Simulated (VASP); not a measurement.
# Cd (P6_3/mmc) in VASP: single point with r2SCAN

Aim: the single point of Cd with r2SCAN.

All numbers are computed with VASP 6.6.1; they aren't measurements. Logs are shortened: lines on timing, memory, paths and dates and some standing lists are left out, and cuts for length are marked.

### 1 The cell of the first run

It takes space group P6_3/mmc (No. 194, hexagonal). Conventional cell: a = 2.897 Å, b = 2.897 Å, c = 5.246 Å, α = 90.00°, β = 90.00°, γ = 120.00°. Within 3.8 Å of Cd (site symmetry -6m2) lie 12 Cd at 2.90 to 3.11 Å.

### 2 Single point, r2SCAN

POSCAR reads:

```
Cd
1.0
    2.8969984084      0.0000000000      0.0000000000
   -1.4484992042      2.5088742164      0.0000000000
    0.0000000000      0.0000000000      5.2455494885
Cd
2
Direct
    0.3333333333      0.6666666667      0.2500000000
    0.6666666667      0.3333333333      0.7500000000
```

INCAR.step1 reads:

```
  PREC = Accurate
  ENCUT = 550
  ISMEAR = -1
  SIGMA = 0.05
  LREAL = False
  LASPH = True
  NELM = 120
  NBANDS = 19
  GGA = PE
  ALGO = Normal
  EDIFF = 1E-5
  LWAVE = True
  LCHARG = False
  GGA_COMPAT = False
```

INCAR.step2 reads:

```
  PREC = Accurate
  ENCUT = 550
  EDIFF = 1E-6
  ISMEAR = -1
  SIGMA = 0.05
  LREAL = False
  LASPH = True
  NELM = 120
  ALGO = Normal
  ISIF = 2
  LWAVE = False
  LCHARG = False
  METAGGA = R2SCAN
  LMIXTAU = True
  NBANDS = 19
  ISTART = 1
  GGA_COMPAT = False
```

KPOINTS reads:

```
regular mesh
0
Gamma
  10 10 5
```

Potentials or basis: VASP PAW PBE potentials, release 64 (Cd).

The run is started by

```sh
cat potpaw_PBE.64/Cd/POTCAR > POTCAR
cp INCAR.step1 INCAR
mpirun -np 1 vasp_std > vasp.out
cp INCAR.step2 INCAR
mpirun -np 1 vasp_std > vasp.out
```

OUTCAR:

```text
PREC = Accurate
   ENCUT = 550
   EDIFF = 1E-6
   ISMEAR = -1
   LREAL = False
   LASPH = True
   NELM = 120
   ISIF = 2
   METAGGA = R2SCAN
   ISTART = 1

 ion  position               nearest neighbor table
   1  0.333  0.667  0.250-   2 3.11   2 3.11   2 3.11   2 3.11   2 3.11   2 3.11
   2  0.667  0.333  0.750-   1 3.11   1 3.11   1 3.11   1 3.11   1 3.11   1 3.11

  LATTYP: Found a hexagonal cell.
 ALAT       =     2.8969984084
 C/A-ratio  =     1.8106842839

  Lattice vectors:

 A1 = (   2.8969984084,   0.0000000000,   0.0000000000)
 A2 = (  -1.4484992042,   2.5088742164,   0.0000000000)
 A3 = (   0.0000000000,   0.0000000000,   5.2455494885)

Analysis of symmetry for initial positions (statically):
=====================================================================
 Subroutine PRICEL returns:
 Original cell was already a primitive cell.

 Routine SETGRP: Setting up the symmetry group for a
 hexagonal supercell.

 Subroutine GETGRP returns: Found 24 space group operations
 (whereof 12 operations were pure point group operations)
 out of a pool of 24 trial point group operations.

The static configuration has the point symmetry D_3d.
 The point group associated with its full space group is D_6h.

Analysis of symmetry for dynamics (positions and initial velocities):
=====================================================================
 Subroutine PRICEL returns:
 Original cell was already a primitive cell.

 Routine SETGRP: Setting up the symmetry group for a
 hexagonal supercell.

 Subroutine GETGRP returns: Found 24 space group operations
 (whereof 12 operations were pure point group operations)
 out of a pool of 24 trial point group operations.

The dynamic configuration has the point symmetry D_3d.
 The point group associated with its full space group is D_6h.

 Subroutine INISYM returns: Found 24 space group operations
 (whereof 12 operations are pure point group operations),
 and found     1 'primitive' translations

----------------------------------------------------------------------------------------

                                     Primitive cell

  volume of cell :      38.1257

[... 80 lines left out ...]
   ISTART =      1    job   : 0-new  1-cont  2-samecut
   ICHARG =      0    charge: 1-file 2-atom 10-const
   ISPIN  =      1    spin polarized calculation?
   LNONCOLLINEAR =      F non collinear calculations
   LSORBIT =      F    spin-orbit coupling
   LASPH  =      T    aspherical Exc in radial PAW
   ENCUT  =  550.0 eV  40.42 Ry    6.36 a.u.   5.54  5.54 10.03*2*pi/ulx,y,z
   NELM   =    120;   NELMIN=  2; NELMDL=  0     # of ELM steps
   EDIFF  = 0.1E-05   stopping-criterion for ELM
   LREAL  =      F    real-space projection
   EDIFFG = 0.1E-04   stopping-criterion for IOM
   NSW    =      0    number of steps for IOM
   IBRION =     -1    ionic relax: 0-MD 1-quasi-New 2-CG
   NFREE  =      0    steps in history (QN), initial steepest desc. (CG)
   ISIF   =      2    stress and relaxation
   ISYM   =      2    0-nonsym 1-usesym 2-fastsym
   POTIM  = 0.5000    time-step for ionic-motion
   TEBEG  =    0.0;   TEEND  =   0.0 temperature during run
   PSTRESS=    0.0 pullay stress
   NELECT =      24.0000    total number of electrons
   NUPDOWN=      -1.0000    fix difference up-down
   EMIN   =  10.00;   EMAX   =-10.00  energy-range for DOS
   EFERMI =   0.00;   METHOD = LEGACY
   ISMEAR =    -1;   SIGMA  =   0.05  broadening in eV -4-tet -1-fermi 0-gaus
   EFERMI_NEDOS =   21; number of points for ismear=-14 and -15
   IALGO  =     38    algorithm
   IMIX   =      4    mixing-type and parameters
     AMIX     =   0.40;   BMIX     =  1.00
     AMIX_MAG =   1.60;   BMIX_MAG =  1.00
  volume/ion in A,a.u.               =      19.06       128.64
  Fermi-wavevector in a.u.,A,eV,Ry     =   1.403048  2.651376 26.783663  1.968544
  Thomas-Fermi vector in A             =   2.525749
   LORBIT       =      0    0 simple, 1 ext, 2 COOP (PROOUT), +10 PAW based schemes
   METAGGA = R2SCAN    functional components
   LHFCALC =     F    Hartree Fock is set to
   AEXX    =    0.0000 exact exchange contribution
   IVDW    =     0    specifies the selected vdW correction
   LEPSILON=     F    determine dielectric tensor
   LRPA    =     F    only Hartree local field effects (RPA)
 non-spin polarized calculation
  energy-cutoff  :      550.00
  volume of cell :       38.13
 maximum number of plane-waves:      1136
 NGX is ok and might be reduce to    24

 number of electron      24.0000014 magnetization

 Free energy of the ion-electron system (eV)
  ---------------------------------------------------
  ext. energy  EPLUGINS =         0.00000000
  ---------------------------------------------------
  free energy    TOTEN  =       -40.04731579 eV

  energy without entropy =      -40.04428964  energy(sigma->0) =      -40.04580271

 E-fermi :   4.0550     XC(G=0): -12.5931

 val. band max:        3.9840535360   @ k =   0.4000   0.0000   0.0000
 cond. band min:       4.1045665032   @ k =   0.1000   0.0000   0.2000
 fundamental gap:      0.1205129672
 Fermi energy:         4.0550040283

 k-point     1 :       0.0000    0.0000    0.0000
  band No.  band energies     occupation
      1      -7.0235      2.00000
      2      -6.6226      2.00000
      3      -6.2282      2.00000
      4      -6.1328      2.00000
      5      -6.1328      2.00000
      6      -6.0469      2.00000
[... 505 lines left out ...]
      6      -5.6142      2.00000
[... 11 lines left out ...]
     18      15.1037      0.00000
     19      18.8924      0.00000

 [... further k-points ...]

------------------------ aborting loop because EDIFF is reached ----------------------------------------

  FORCE on cell =-STRESS in cart. coord.  units (eV):
  Direction    XX          YY          ZZ          XY          YZ          ZX
  --------------------------------------------------------------------------------------
  -------------------------------------------------------------------------------------
  Total        2.5587306      2.5587306      2.4773085      0.0000000     -0.0000000      0.0000000
  in kB      107.5268715    107.5268715    104.1052283      0.0000000     -0.0000000      0.0000000
  external PRESSURE =     106.3863237 kB  Pullay stress =       0.0000000 kB

 VOLUME and BASIS-vectors are now :
 -----------------------------------------------------------------------------
  energy-cutoff  :      550.00
  volume of cell :       38.13
      direct lattice vectors                 reciprocal lattice vectors
     2.896998408  0.000000000  0.000000000     0.345184863  0.199292574  0.000000000
    -1.448499204  2.508874216  0.000000000     0.000000000  0.398585148  0.000000000
     0.000000000  0.000000000  5.245549489     0.000000000  0.000000000  0.190637797

 POSITION                                       TOTAL-FORCE (eV/Angst)
 -----------------------------------------------------------------------------------
     -0.00000      1.67258      1.31139         0.000000     -0.000000      0.000000
      1.44850      0.83629      3.93416        -0.000000      0.000000      0.000000
 -----------------------------------------------------------------------------------
    total drift:                               -0.000000      0.000000      0.000000

  FREE ENERGIE OF THE ION-ELECTRON SYSTEM (eV)
  ---------------------------------------------------
  free  energy   TOTEN  =       -40.0473157909 eV

  energy  without entropy=      -40.0442896350  energy(sigma->0) =      -40.04580271
```

OSZICAR.step1:

```text
N       E                     dE             d eps       ncg     rms          rms(c)
DAV:   1     0.187199657915E+03    0.18720E+03   -0.13866E+04  1596   0.136E+03
DAV:   2     0.279826669753E+01   -0.18440E+03   -0.17716E+03  1662   0.349E+02
DAV:   3    -0.138119684685E+01   -0.41795E+01   -0.41713E+01  1856   0.599E+01
DAV:   4    -0.138873383746E+01   -0.75370E-02   -0.75363E-02  1764   0.241E+00
DAV:   5    -0.138875541339E+01   -0.21576E-04   -0.21576E-04  1782   0.127E-01    0.628E+00
DAV:   6    -0.126035820443E+01    0.12840E+00   -0.28183E-01  1748   0.686E+00    0.467E+00
DAV:   7    -0.125094770912E+01    0.94105E-02   -0.39581E-02  1816   0.211E+00    0.177E+00
DAV:   8    -0.125032012417E+01    0.62758E-03   -0.53571E-03  1683   0.938E-01    0.105E-01
DAV:   9    -0.125034366619E+01   -0.23542E-04   -0.16658E-05  1507   0.452E-02    0.490E-02
DAV:  10    -0.125038349693E+01   -0.39831E-04   -0.31142E-05  1462   0.557E-02    0.381E-03
DAV:  11    -0.125038322495E+01    0.27199E-06   -0.46555E-07   885   0.806E-03
   1 F= -.12503832E+01 E0= -.12486639E+01  d E =-.343872E-02
```

It used 110 s of CPU time on 1 thread of Intel Xeon 8481C, on a shared host.

What came out:

- Free energy: -40.0473 eV
- Pressure: 10.6 GPa
- Band gap on the k mesh: zero (bands 12 and 13 overlap by 3.72 eV)

Caveat: the cell stands under pressure; the PAW data sets were made with another functional, which shifts forces and pressure a little.

The gap in the log of VASP goes by the Fermi energy; the results here count the filled bands.